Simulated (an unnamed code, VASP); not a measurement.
# NaF: VASP beside the unnamed code

File POSCAR:

```
NaF
1.0
    3.8680668539      0.0000000000      0.0000000000
   -1.9340334270      3.3498441590      0.0000000000
    0.0000000000      0.0000000000      4.5514116987
Na F
2 2
Direct
    0.3333333333      0.6666666667      0.2500000000
    0.6666666667      0.3333333333      0.7500000000
    0.6666666667      0.3333333333      0.2500000000
    0.3333333333      0.6666666667      0.7500000000
```

The input INCAR.step1:

```
PREC = Accurate
ENCUT = 520
EDIFF = 1E-5
ISMEAR = -1
SIGMA = 0.001
LREAL = F
LASPH = T
NELM = 80
ALGO = Normal
ISIF = 2
LWAVE = T
NBANDS = 22
GGA = PE
KPAR = 2
```

The input INCAR.step2:

```
PREC = Accurate
ENCUT = 520
EDIFF = 1E-7
ISMEAR = -1
SIGMA = 0.001
LREAL = F
LASPH = T
NELM = 80
ALGO = Normal
ISIF = 2
LWAVE = F
LCHARG = T
GGA = PE
LHFCALC = T
HFSCREEN = 0.2079
PRECFOCK = Normal
LVHAR = T
NBANDS = 22
ISTART = 1
KPAR = 2
```

The input KPOINTS:

```
Automatic mesh
0
Gamma
  6 6 4
```

Input for the unnamed code:

```yaml
crystal:
  lattice:
    - [3.8680668539, 0.0, 0.0]
    - [-1.934033427, 3.349844159, 0.0]
    - [0.0, 0.0, 4.5514116987]
  atoms:
    - { symbol: Na, position: [0.3333333333, 0.6666666667, 0.25] }
    - { symbol: Na, position: [0.6666666667, 0.3333333333, 0.75] }
    - { symbol: F, position: [0.6666666667, 0.3333333333, 0.25] }
    - { symbol: F, position: [0.3333333333, 0.6666666667, 0.75] }
kpoints:
  mp_grid: { grid: [6, 6, 4] }
hamiltonian:
  xc: hse06
scf:
  occupations: { method: fermi_dirac, width: 0.001 }
  n_extra_bands: 5
output:
  forces: true
  stress: true
  eigenvalues: true
```

Alike in both runs: task single point; functional HSE06; k mesh 6 × 6 × 4; occupations fermi-dirac, width 0.001 eV; no spin polarisation.

|  | VASP | unnamed code |
| --- | --- | --- |
| version | VASP 6.6.1 | unnamed code |
| potentials or method | VASP PAW PBE potentials, release 64 (Na_pv, F) | plane waves |
| plane-wave cutoff (eV) | 520 | 420 |
| valence electrons in the cell | 28 | 32 |

VASP gave:

- gap on the k mesh at the Fermi level (eV): 7.72
- pressure (GPa): 1.1
- traceless stress, the component that is largest in VASP (GPa): 0.21

Q: Which values does the unnamed code return?

A: gap on the k mesh at the Fermi level (eV): 7.74; pressure (GPa): 1.0; traceless stress, the component that is largest in VASP (GPa): 0.19.

VASP's potentials hold 28 valence electrons a cell and the unnamed code's 32, so a difference there can come from the potentials and not from the codes. The unnamed code's warnings: stress exchange threshold loose, stress scf threshold loose.

How long it took:

|  | VASP | unnamed code |
| --- | --- | --- |
| wall time | not given | 8.7 s |
| run on | 2 cores (one MPI rank each) | 4 threads |
| processor | Intel Xeon Platinum 8175M (Skylake/Cascade Lake) | Intel Xeon Platinum 8559C (Emerald Rapids) |
| launch command | `mpirun -np 2 vasp_std > vasp.out` | `dft run input.yaml --threads 4 --pin off --max-ram 3686MiB --backend cpu --events-out ev --progress --plain --runs-dir out` |

Each run was timed once on a host shared with other jobs, which can slow it. A run may also have computed things that aren't shown. The unnamed code was a development build. These times show the scale of the cost.
